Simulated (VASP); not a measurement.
**N: G0W0 quasiparticle levels with r2SCAN**

The system is N.

```
N
1.0
     3.96097    0.00000    0.00000
     0.00000    3.96097    0.00000
     0.00000    0.00000    5.13318
N
4
Direct
  0.90241 0.90241 0.00000
  0.59759 0.40241 0.50000
  0.09759 0.09759 0.00000
  0.40241 0.59759 0.50000
```

```json
{"Program": "VASP 6.6.1", "Task": "G0W0 quasiparticle levels", "Functional": "r2SCAN", "Potentials or basis": "VASP PAW PBE potentials, release 64 (N_GW)", "Cutoff": "500 eV", "k mesh": "6 × 6 × 4", "Occupations": "gaussian, width 0.01 eV", "Spin": "no spin polarisation", "Dipole correction": "no", "GW scheme": "G0W0", "GW iterations": "1", "Cutoff of the response function": "80", "Frequency points": "96", "Empty bands": "130", "Further INCAR settings": "ALGO = EVGW0; EDIFF = 1e-08; NBANDS = 140"}
```

The quasiparticle gap is 13.21 eV, the least direct quasiparticle gap is 13.51 eV and the band gap of the starting levels on the mesh is 7.45 eV. The least direct gap of the starting levels on the mesh is 7.69 eV.

It took 16 min on 1 thread of Intel(R) Xeon(R) 6975P-C (Granite Rapids), on a shared host, peak memory 2.7 GiB.

Caveat: bands, screening cutoff and mesh are small and nothing is extrapolated, so the quasiparticle values aren't converged; the standard files for N, O and F lose accuracy on very short bonds.
